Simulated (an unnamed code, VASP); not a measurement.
# One calculation of TiB2, two programs

```xyz
3
Lattice="3.1372 0.0000 0.0000 -1.5686 2.7169 0.0000 0.0000 0.0000 25.0720" Properties=species:S:1:pos:R:3 pbc="T T T"
Ti    0.0000    0.0000    8.1852
B     0.0000    1.8113    6.9984
B     1.5686    0.9056    6.9984
```

Change from the starting cell: species swapped into a sheet of the MB2-top type.

Alike in both runs: functional PBE; k mesh 6 × 6 × 1; occupations gaussian, width 0.1 eV; no spin polarisation.

The unnamed code relaxed the structure, and its values are those at the end. VASP's run is a single point on that final structure, the one shown.

|  | VASP | unnamed code |
| --- | --- | --- |
| version | VASP 6.6.1 | unnamed code |
| potentials or method | VASP PAW PBE potentials, release 64 (Ti_sv, B), cutoff 520 eV | scalar-relativistic, plane waves, PAW |
| valence electrons in the cell | 18 | 18 |

|  | VASP | unnamed code | unnamed code less VASP |
| --- | --- | --- | --- |
| gap on the k mesh at the Fermi level (eV) | 0.36 | 0.36 | +0.001 |
| least direct gap on the mesh (eV) | 0.36 | 0.36 | +0.001 |
| rms of the force components (eV/Å) | 0.000 | 0.006 | +0.0056 |

The functional is the same, so the differences come from potentials, cutoffs and numerics. The unnamed code's warnings: slab cell height set.

Run times:

|  | unnamed code | VASP |
| --- | --- | --- |
| wall time | 23 s | not given |
| run on | 1 thread | 1 core |
| processor | Intel Xeon Platinum 8488C (Sapphire Rapids) | Intel Xeon 8259CL |
| launch command | `dft run input.yaml --threads 1 --pin off --max-ram 2048MiB --backend cpu --events-out ev --progress --plain --runs-dir out` | `mpirun -np 1 vasp_std > vasp.out` |

Each run was timed once on a host shared with other jobs, which can slow it. The unnamed code's time covers its whole relaxation, of 6 steps. The unnamed code was a development build. These times show the scale of the cost.
